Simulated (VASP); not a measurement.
# HC12 in VASP: notebook

HC12 is run at these levels: PBE; tasks: single point.

Everything below comes from runs of VASP 6.6.1. Logs are shortened: lines on timing, memory, paths and dates and some standing lists are left out, and cuts for length are marked.

**1. The cell of the first run**

The cell holds a slab with vacuum, 26 atoms: a = 5.051 Å, b = 5.051 Å, c = 22.375 Å, α = 90.00°, β = 90.00°, γ = 90.00°.

**2. Single point, PBE**

The input, INCAR:

```
SYSTEM = HC12
PREC     = Accurate       ! precision mode
ENCUT    = 520            ! plane-wave cutoff, eV
EDIFF    = 1E-6           ! SCF threshold, eV
ISMEAR   = 0              ! smearing method
SIGMA    = 0.05           ! smearing width, eV
LREAL    = Auto         
LASPH    = .True.         ! aspherical terms in the spheres
NELM     = 60             ! most SCF steps
ALGO     = Normal         ! electronic algorithm
ISIF     = 2              ! what is computed and relaxed
LWAVE    = .False.        ! write WAVECAR
LCHARG   = .True.         ! write CHGCAR
LDIPOL   = .True.       
IDIPOL   = 3            
DIPOL    = 0.5 0.5 0.288
GGA      = PE             ! functional
LELF     = .True.         ! ELF
LVHAR    = .True.       
LVACPOTAV= .True.       
NBANDS   = 68             ! bands
```

The input, KPOINTS:

```
Automatic mesh
0
Gamma
  5 5 1
  0 0 0
```

The input, POSCAR:

```
HC12
1.0
    5.0509324483      0.0000000000      0.0000000000
    0.0000000000      5.0509324483      0.0000000000
    0.0000000000      0.0000000000     22.3754933530
C H
24 2
Direct
    0.0000000000      0.2500000000      0.1787670080
    0.0000000000      0.7500000000      0.1787670080
    0.5000000000      0.2500000000      0.1787670080
    0.5000000000      0.7500000000      0.1787670080
    0.0000000000      0.0000000000      0.2186716990
    0.0000000000      0.5000000000      0.2186716990
    0.5000000000      0.0000000000      0.2186716990
    0.5000000000      0.5000000000      0.2186716990
    0.2500000000      0.0000000000      0.2585763899
    0.2500000000      0.5000000000      0.2585763899
    0.7500000000      0.0000000000      0.2585763899
    0.7500000000      0.5000000000      0.2585763899
    0.2500000000      0.2500000000      0.2976014419
    0.2500000000      0.7500000000      0.2976014419
    0.7500000000      0.2500000000      0.2976014419
    0.7500000000      0.7500000000      0.2976014419
    0.0000000000      0.2500000000      0.3394883053
    0.0000000000      0.7500000000      0.3394883053
    0.5000000000      0.2500000000      0.3394883053
    0.5000000000      0.7500000000      0.3394883053
    0.0000000000      0.0000000000      0.3743154719
    0.0000000000      0.5000000000      0.3743154719
    0.5000000000      0.0000000000      0.3743154719
    0.5000000000      0.5000000000      0.3743154719
    0.7787537229      0.3750000000      0.4087281209
    1.2212462771      0.3750000000      0.4087281209
```

Potentials or basis: VASP PAW PBE potentials, release 64 (C, H).

The run is started by

```bash
$ cat potpaw_PBE.64/C/POTCAR potpaw_PBE.64/H/POTCAR > POTCAR
$ mpirun -np 1 vasp_std > vasp.out
```

OUTCAR:

```text
SYSTEM = HC12
   PREC = Accurate
   ENCUT = 520
   EDIFF = 1E-6
   ISMEAR = 0
   LREAL = Auto
   LASPH = .True.
   NELM = 60
   ISIF = 2
   GGA = PE

 ion  position               nearest neighbor table
   1  0.000  0.250  0.179-   5 1.55   6 1.55
   2  0.000  0.750  0.179-   5 1.55   6 1.55
   3  0.500  0.250  0.179-   7 1.55   8 1.55
   4  0.500  0.750  0.179-   7 1.55   8 1.55
   5  0.000  0.000  0.219-   9 1.55  11 1.55   1 1.55   2 1.55
   6  0.000  0.500  0.219-  10 1.55  12 1.55   1 1.55   2 1.55
   7  0.500  0.000  0.219-   9 1.55  11 1.55   3 1.55   4 1.55
   8  0.500  0.500  0.219-  10 1.55  12 1.55   3 1.55   4 1.55
   9  0.250  0.000  0.259-  13 1.54  14 1.54   5 1.55   7 1.55
  10  0.250  0.500  0.259-  13 1.54  14 1.54   6 1.55   8 1.55
[... 8 lines left out ...]
  19  0.500  0.250  0.339-  23 1.48  24 1.48  13 1.57  15 1.57
  20  0.500  0.750  0.339-  23 1.48  24 1.48  14 1.57  16 1.57
  21  0.000  0.000  0.374-  17 1.48  18 1.48
  22  0.000  0.500  0.374-  17 1.48  18 1.48
  23  0.500  0.000  0.374-  19 1.48  20 1.48
  24  0.500  0.500  0.374-  19 1.48  20 1.48
  25  0.779  0.375  0.409-
  26  0.221  0.375  0.409-

  LATTYP: Found a simple tetragonal cell.
 ALAT       =     5.0509324483
 C/A-ratio  =     4.4299727985

  Lattice vectors:

 A1 = (   5.0509324483,   0.0000000000,   0.0000000000)
 A2 = (   0.0000000000,   5.0509324483,   0.0000000000)
 A3 = (   0.0000000000,   0.0000000000,  22.3754933530)

Analysis of symmetry for initial positions (statically):
=====================================================================
 Subroutine PRICEL returns:
 Original cell was already a primitive cell.

 Routine SETGRP: Setting up the symmetry group for a
 simple tetragonal supercell.

 Subroutine GETGRP returns: Found  2 space group operations
 (whereof  2 operations were pure point group operations)
 out of a pool of 16 trial point group operations.

The static configuration has the point symmetry C_1h.

Analysis of symmetry for dynamics (positions and initial velocities):
=====================================================================
 Subroutine PRICEL returns:
 Original cell was already a primitive cell.

 Routine SETGRP: Setting up the symmetry group for a
 simple tetragonal supercell.

 Subroutine GETGRP returns: Found  2 space group operations
 (whereof  2 operations were pure point group operations)
 out of a pool of 16 trial point group operations.

The dynamic configuration has the point symmetry C_1h.

 Subroutine INISYM returns: Found  2 space group operations
 (whereof  2 operations are pure point group operations),
 and found     1 'primitive' translations

----------------------------------------------------------------------------------------

                                     Primitive cell

  volume of cell :     570.8418

  direct lattice vectors                    reciprocal lattice vectors
     5.050932448  0.000000000  0.000000000     0.197983246  0.000000000  0.000000000
     0.000000000  5.050932448  0.000000000     0.000000000  0.197983246  0.000000000
     0.000000000  0.000000000 22.375493353     0.000000000  0.000000000  0.044691752

  length of vectors
     5.050932448  5.050932448 22.375493353     0.197983246  0.197983246  0.044691752

  position of ions in fractional coordinates (direct lattice)
     0.000000000  0.250000000  0.178767008
     0.000000000  0.750000000  0.178767008
     0.500000000  0.250000000  0.178767008
     0.500000000  0.750000000  0.178767008
     0.000000000  0.000000000  0.218671699
     0.000000000  0.500000000  0.218671699
[... 18 lines left out ...]
     0.778753723  0.375000000  0.408728121
     0.221246277  0.375000000  0.408728121

  ion indices of the primitive-cell ions
   primitive index   ion index
                 1           1
                 2           2
                 3           3
                 4           4
                 5           5
                 6           6
[... 18 lines left out ...]
                25          25
                26          26

----------------------------------------------------------------------------------------

 KPOINTS: Automatic mesh

Automatic generation of k-mesh.
 Grid dimensions read from file:
 generate k-points for:    5    5    1

 Generating k-lattice:

  Cartesian coordinates                     Fractional coordinates (reciprocal lattice)
     0.039596649  0.000000000  0.000000000     0.200000000  0.000000000  0.000000000
     0.000000000  0.039596649  0.000000000     0.000000000  0.200000000  0.000000000
     0.000000000  0.000000000  0.044691752     0.000000000  0.000000000  1.000000000

  Length of vectors
     0.039596649  0.039596649  0.044691752

  Shift w.r.t. Gamma in fractional coordinates (k-lattice)
     0.000000000  0.000000000  0.000000000

 Subroutine IBZKPT returns following result:
 ===========================================

 Found      9 irreducible k-points:

 Following reciprocal coordinates:
            Coordinates               Weight
  0.000000  0.000000  0.000000      1.000000
  0.200000  0.000000  0.000000      2.000000
  0.000000  0.200000  0.000000      2.000000
  0.400000  0.000000  0.000000      2.000000
  0.000000  0.400000  0.000000      2.000000
  0.200000  0.200000  0.000000      4.000000
  0.400000  0.200000  0.000000      4.000000
 -0.200000  0.400000  0.000000      4.000000
  0.400000  0.400000  0.000000      4.000000
   k-points           NKPTS =      9   k-points in BZ     NKDIM =      9   number of bands    NBANDS=     68
   number of dos      NEDOS =    301   number of ions     NIONS =     26
   total plane-waves  NPLWV = 268800
   dimension x,y,z NGX =    40 NGY =   40 NGZ =  168
   dimension x,y,z NGXF=    80 NGYF=   80 NGZF=  336
   ions per type =              24   2
   NGX,Y,Z   is equivalent  to a cutoff of  13.17, 13.17, 12.48 a.u.
   NGXF,Y,Z  is equivalent  to a cutoff of  26.33, 26.33, 24.96 a.u.
 SYSTEM =  HC12
   PREC   = accura    normal or accurate (medium, high low for compatibility)
   ISTART =      0    job   : 0-new  1-cont  2-samecut
   ICHARG =      2    charge: 1-file 2-atom 10-const
   ISPIN  =      1    spin polarized calculation?
   LNONCOLLINEAR =      F non collinear calculations
   LSORBIT =      F    spin-orbit coupling
   LASPH  =      T    aspherical Exc in radial PAW
   ENCUT  =  520.0 eV  38.22 Ry    6.18 a.u.   9.39  9.39 41.60*2*pi/ulx,y,z
   NELM   =     60;   NELMIN=  2; NELMDL= -5     # of ELM steps
   EDIFF  = 0.1E-05   stopping-criterion for ELM
   LREAL  =      T    real-space projection
   EDIFFG = 0.1E-04   stopping-criterion for IOM
   NSW    =      0    number of steps for IOM
   IBRION =     -1    ionic relax: 0-MD 1-quasi-New 2-CG
   NFREE  =      0    steps in history (QN), initial steepest desc. (CG)
   ISIF   =      2    stress and relaxation
   ISYM   =      2    0-nonsym 1-usesym 2-fastsym
   POTIM  = 0.5000    time-step for ionic-motion
   TEBEG  =    0.0;   TEEND  =   0.0 temperature during run
   PSTRESS=    0.0 pullay stress
   NELECT =      98.0000    total number of electrons
   NUPDOWN=      -1.0000    fix difference up-down
   EMIN   =  10.00;   EMAX   =-10.00  energy-range for DOS
   EFERMI =   0.00;   METHOD = LEGACY
   ISMEAR =     0;   SIGMA  =   0.05  broadening in eV -4-tet -1-fermi 0-gaus
   EFERMI_NEDOS =   21; number of points for ismear=-14 and -15
   IALGO  =     38    algorithm
   IMIX   =      4    mixing-type and parameters
     AMIX     =   0.40;   BMIX     =  1.00
     AMIX_MAG =   1.60;   BMIX_MAG =  1.00
  volume/ion in A,a.u.               =      21.96       148.16
  Fermi-wavevector in a.u.,A,eV,Ry     =   0.909868  1.719401 11.263710  0.827859
  Thomas-Fermi vector in A             =   2.033963
   LORBIT       =      0    0 simple, 1 ext, 2 COOP (PROOUT), +10 PAW based schemes
   GGA     = PE    functional components
   LHFCALC =     F    Hartree Fock is set to
   AEXX    =    0.0000 exact exchange contribution
   IVDW    =     0    specifies the selected vdW correction
   LEPSILON=     F    determine dielectric tensor
   LRPA    =     F    only Hartree local field effects (RPA)
 non-spin polarized calculation
 Gauss-broadening in eV      SIGMA  =   0.05
  energy-cutoff  :      520.00
  volume of cell :      570.84
 maximum number of plane-waves:     15407
 NGX is ok and might be reduce to    40

 dipolmoment           0.000000      0.000000      0.065719 electrons x Angstroem

 number of electron      98.0000008 magnetization

 dipolmoment           0.000000      0.000000     -0.196996 electrons x Angstroem

 Free energy of the ion-electron system (eV)
  ---------------------------------------------------
  ext. energy  EPLUGINS =         0.00000000
  ---------------------------------------------------
  free energy    TOTEN  =      -199.07831431 eV

  energy without entropy =     -199.06792055  energy(sigma->0) =     -199.07311743

 E-fermi :  -2.7469     XC(G=0):  -4.2375

 val. band max:       -2.8441648950   @ k =   0.4000   0.0000   0.0000
 cond. band min:      -2.7312517020   @ k =   0.4000   0.4000   0.0000
 fundamental gap:      0.1129131930
 Fermi energy:        -2.7469271696

 k-point     1 :       0.0000    0.0000    0.0000
  band No.  band energies     occupation
      1     -23.5629      2.00000
      2     -20.9899      2.00000
      3     -19.3958      2.00000
      4     -19.3690      2.00000
      5     -19.2095      2.00000
      6     -19.1798      2.00000
[... 53 lines left out ...]
     60       2.5209      0.00000
     61       3.1754      0.00000

 k-point     2 :       0.2000    0.0000    0.0000
  band No.  band energies     occupation
      1     -23.3815      2.00000
      2     -20.8205      2.00000
      3     -20.7357      2.00000
      4     -19.2250      2.00000
      5     -19.0369      2.00000
      6     -18.5932      2.00000
[... 437 lines left out ...]
     60       4.1338      0.00000
     61       4.1987      0.00000

 k-point     9 :       0.4000    0.4000    0.0000
  band No.  band energies     occupation
      1     -22.1244      2.00000
      2     -21.2449      2.00000
      3     -21.2342      2.00000
      4     -20.3649      2.00000
      5     -19.6459      2.00000
      6     -18.8676      2.00000
[... 53 lines left out ...]
     60       4.2565      0.00000
     61       4.7184      0.00000
 [bands above 61 left out]

------------------------ aborting loop because EDIFF is reached ----------------------------------------

  FORCE on cell =-STRESS in cart. coord.  units (eV):
  Direction    XX          YY          ZZ          XY          YZ          ZX
  --------------------------------------------------------------------------------------
  -------------------------------------------------------------------------------------
  Total      -24.0592995     -6.8766165     -3.8816301      0.0000000      5.6591257      0.0000000
  in kB      -67.5270566    -19.3005482    -10.8945423      0.0000000     15.8834259      0.0000000
  external PRESSURE =     -32.5740490 kB  Pullay stress =       0.0000000 kB

 VOLUME and BASIS-vectors are now :
 -----------------------------------------------------------------------------
  energy-cutoff  :      520.00
  volume of cell :      570.84
      direct lattice vectors                 reciprocal lattice vectors
     5.050932448  0.000000000  0.000000000     0.197983246  0.000000000  0.000000000
     0.000000000  5.050932448  0.000000000     0.000000000  0.197983246  0.000000000
     0.000000000  0.000000000 22.375493353     0.000000000  0.000000000  0.044691752

 POSITION                                       TOTAL-FORCE (eV/Angst)
 -----------------------------------------------------------------------------------
      0.00000      1.26273      4.00000         0.000000      0.027318      2.168801
      0.00000      3.78820      4.00000         0.000000     -0.034385      2.155225
      2.52547      1.26273      4.00000         0.000000      0.036522      2.197507
      2.52547      3.78820      4.00000         0.000000     -0.045794      2.186057
      0.00000      0.00000      4.89289         0.000000     -0.015543     -2.511932
      0.00000      2.52547      4.89289         0.000000      0.014789     -2.511135
[... 18 lines left out ...]
      3.93343      1.89410      9.14549         0.601794      2.894475     -0.651365
      1.11750      1.89410      9.14549        -0.601794      2.894475     -0.651365
 -----------------------------------------------------------------------------------
    total drift:                                0.000000      0.000257      0.045071

  FREE ENERGIE OF THE ION-ELECTRON SYSTEM (eV)
  ---------------------------------------------------
  free  energy   TOTEN  =      -199.0783143099 eV

  energy  without entropy=     -199.0679205533  energy(sigma->0) =     -199.07311743

 vacuum level on the upper side and lower side of the slab         3.360         4.758
```

Wall time 12 min (1 thread of AMD EPYC 7R13 (Zen 3), shared host); peak memory 0.63 GiB.

Results:

```
Free energy            : -199.0783 eV
Largest force          : 4.866 eV/Å
Band gap on the k mesh : zero (bands 49 and 50 overlap by 0.20 eV)
```

Forces in eV/Å, atoms in the order of the input:
```
C    0.000  0.027  2.169
C    0.000 -0.034  2.155
C    0.000  0.037  2.198
C    0.000 -0.046  2.186
C    0.000 -0.016 -2.512
C    0.000  0.015 -2.511
C    0.000 -0.039 -2.511
C    0.000  0.018 -2.563
C    0.080  0.034  0.125
C    0.047 -0.048  0.197
C   -0.080  0.034  0.125
C   -0.047 -0.048  0.197
C   -0.147 -0.121 -0.017
C   -0.108 -0.195  0.216
C    0.147 -0.121 -0.017
C    0.108 -0.195  0.216
C    0.000 -0.602 -2.181
C    0.000  0.642 -0.049
C    0.000 -0.247 -1.026
C    0.000  0.338  0.025
C    0.000  0.339  0.383
C    0.000 -3.883  2.932
C    0.000  0.282  0.229
C    0.000 -1.961  1.335
H    0.602  2.894 -0.651
H   -0.602  2.894 -0.651
```

**3. Single point, PBE**

The input, INCAR:

```
SYSTEM = HC12
PREC = Accurate ; ENCUT = 520
EDIFF = 1E-6 ; ISMEAR = 0
SIGMA = 0.05 ; LREAL = Auto
LASPH = .True. ; NELM = 100
ALGO = Normal ; ISIF = 2
LWAVE = .False. ; LCHARG = .True.
LDIPOL = .True. ; IDIPOL = 3
DIPOL = 0.5 0.5 0.290 ; GGA = PE
LELF = .True. ; LVHAR = .True.
LVACPOTAV = .True. ; NBANDS = 68
```

The input, KPOINTS:

```
regular mesh
0
Gamma
  5 5 1
  0 0 0
```

POSCAR, as its differences from that of step 2:

```diff
@@ -32,3 +32,3 @@
     0.5000000000      0.5000000000      0.3743154719
-    0.7787537229      0.3750000000      0.4087281209
-    1.2212462771      0.3750000000      0.4087281209
+    0.7787537229      0.3750000000      0.4373308422
+    1.2212462771      0.3750000000      0.4373308422
```

Potentials or basis: VASP PAW PBE potentials, release 64 (C, H).

The run is started by

```bash
$ cat potpaw_PBE.64/C/POTCAR potpaw_PBE.64/H/POTCAR > POTCAR
$ mpirun -np 1 vasp_std > vasp.out
```

It took 12 min on 1 thread of AMD EPYC 7R13 (Zen 3), shared host; peak memory 0.63 GiB.

Results (log left out):

| Quantity | Value |
| --- | --- |
| Free energy | -196.7604 eV |
| Largest force | 3.501 eV/Å |
| Band gap on the k mesh | zero (bands 49 and 50 overlap by 0.31 eV) |

Forces in eV/Å, atoms in the order of the input:
```
C    0.000  0.038  2.097
C    0.000 -0.040  2.085
C    0.000  0.051  2.101
C    0.000 -0.054  2.079
C    0.000 -0.024 -2.493
C    0.000  0.017 -2.510
C    0.000 -0.045 -2.443
C    0.000  0.026 -2.502
C    0.029  0.040  0.163
C    0.056 -0.025  0.207
C   -0.029  0.040  0.163
C   -0.056 -0.025  0.207
C   -0.071  0.122  0.124
C   -0.030 -0.296  0.155
C    0.071  0.122  0.124
C    0.030 -0.296  0.155
C    0.000 -0.371 -0.405
C    0.000  0.671  0.348
C    0.000 -0.219 -0.139
C    0.000  0.398  0.254
C    0.000  0.483  0.486
C    0.000 -2.248  2.683
C    0.000  0.374  0.279
C    0.000 -1.360  1.474
H    0.284  1.311 -2.346
H   -0.284  1.311 -2.346
```

Levels at points of the mesh, in eV from the Fermi level:
```tsv
k point	band 46	band 47	band 48	band 49	band 50	band 51	band 52	band 53
(0.00, 0.00, 0.00)	-1.16	-0.95	-0.36	-0.24	-0.17	-0.12	0.68	1.92
```

(Continued in part 2 of 2.)

The gap in the log of VASP goes by the Fermi energy; the results here count the filled bands.